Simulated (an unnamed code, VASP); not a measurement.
## Co, level by level in two programs

```
Co
1.0
     2.45541    0.00000    0.00000
    -1.22770    2.12645    0.00000
     0.00000    0.00000    3.99416
Co
2
Direct
  0.66667 0.33333 0.75000
  0.33333 0.66667 0.25000
```

Single points on this cell with VASP 6.6.1 and the unnamed code. Each row is one pair of runs. Alike in all rows: spin: collinear, typed start; smearing: fermi-dirac, width 0.05 eV; the unnamed code's potentials, cutoff: unnamed-code PAW, 420 eV.

```tsv
level	k mesh	VASP's potentials, cutoff	gap on the k mesh at the Fermi level (eV), VASP	gap on the k mesh at the Fermi level (eV), the unnamed code	net moment per atom (μB), VASP	net moment per atom (μB), the unnamed code
RPBE+D4	12 × 12 × 7	VASP PAW PBE potentials, release 64 (Co_sv), 690 eV	none	none	1.60	1.60
PBE exchange alone	12 × 12 × 7	VASP PAW PBE potentials, release 64 (Co_sv), 690 eV	none	none	1.64	1.64
B3LYP5	6 × 6 × 4	VASP PAW PBE potentials, release 64 (Co), 520 eV	none	none	1.67	1.67
```

Net moment per atom (μB): the two programs differ by at most 0.001.

VASP's potentials hold 18 valence electrons a cell and the unnamed code's 34 in some rows, so a difference there can come from the potentials and not from the codes.

A gap of «none» marks a metal or a gap that the smearing closes.

The k mesh is coarse in some rows, so the values compare programs but aren't converged. Noted on the unnamed code's runs: the magnetic or orbital state may not be the lowest.

Wall times: RPBE+D4 single point in the unnamed code, 3.3 s on 2 threads. Between them, the runs used 1 to 2 threads of various AMD EPYC, Arm Neoverse and Intel Xeon processors. The times give a sense of scale, and aren't a controlled comparison. The hosts were shared with other jobs. The unnamed code was a development build.
